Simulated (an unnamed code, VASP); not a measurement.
One calculation of Pt, two programs

```
Pt
1.0
     2.80855    0.00000    0.00000
     0.00000    3.97189    0.00000
     0.00000    0.00000   23.02140
Pt
6
Direct
  0.25000 0.25000 0.35252
  0.75000 0.75000 0.40467
  0.25000 0.25000 0.47064
  0.75000 0.75000 0.52936
  0.25000 0.25000 0.59533
  0.75000 0.75000 0.64748
```

Alike in both runs: functional PBE; k mesh 14 × 10 × 1; occupations fermi-dirac, width 0.1 eV; no spin polarisation.

The unnamed code relaxed the structure, and its values are those at the end. VASP's run is a single point on that final structure, the one shown.

```csv
,VASP,unnamed code
version,VASP 6.6.1,unnamed code
potentials or method,"VASP PAW PBE potentials, release 64 (Pt), cutoff 520 eV","all-electron LAPW, scalar-relativistic"
```

```tsv
	VASP	unnamed code	unnamed code less VASP
rms of the force components (eV/Å)	0.011	0.001	-0.0102
```

The unnamed code ran all-electron here, and VASP with PAW potentials.

Spin-orbit coupling is off throughout.

Time and hardware:

- unnamed code: 11 min of wall time on 2 threads of an Intel Xeon Platinum 8488C (Sapphire Rapids), started by `dft run input.yaml --threads 2 --pin off --max-ram 4096MiB --backend cpu --events-out ev --progress --plain --runs-dir out`.

Each run was timed once on a host shared with other jobs, which can slow it. The unnamed code's time covers its whole relaxation, of 2 steps. The unnamed code was a development build.
